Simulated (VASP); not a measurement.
A run of VASP 6.6.1 is set up as follows.

The input INCAR:

```
PREC = Accurate
ENCUT = 600
EDIFF = 1E-6
ISMEAR = -1
SIGMA = 0.02
LREAL = F
LASPH = T
NELM = 120
ALGO = Normal
ISIF = 2
LWAVE = F
LCHARG = F
GGA = PE
NBANDS = 24
GGA_COMPAT = F
```

The input KPOINTS:

```
Automatic mesh
0
Gamma
  12 12 6
```

File POSCAR:

```
YN
1.0
    4.0190018178      0.0419985690      0.0000000000
   -1.9731290812      3.4595583876      0.0000000000
    0.0000000000      0.0000000000      4.9039910628
Y N
2 2
Direct
    0.3304993369      0.6667686830      0.7500000000
    0.6695006631      0.3332313170      0.2500000000
    0.3316589682      0.6667190742      0.2500000000
    0.6683410318      0.3332809258      0.7500000000
```

Potentials or basis: VASP PAW PBE potentials, release 64 (Y_sv, N).

Launch:

```sh
$ cat potpaw_PBE.64/Y_sv/POTCAR potpaw_PBE.64/N/POTCAR > POTCAR
$ mpirun -np 1 vasp_std > vasp.out
```

**Question.** Predict the pressure.

**Answer.** 0.6 GPa.

**Question.** Predict the band gap on the k mesh.

**Answer.** 0.72 eV (least direct gap 0.98 eV).

Stress tensor (GPa, compression positive):
```
 0.53 -0.41  0.00
-0.41  0.61  0.00
 0.00  0.00  0.75
```

Caveat: the cell differs from its parent crystal (shear xy strain +2.1%); semilocal functionals underestimate gaps, and a narrow one can read as zero. A k mesh can miss the band edges.

Timing: the PBE single point behind this (4 atoms in its input) took 12 min of wall time on one MPI rank of Intel Xeon 8259CL. The host was shared, so the time is rough.
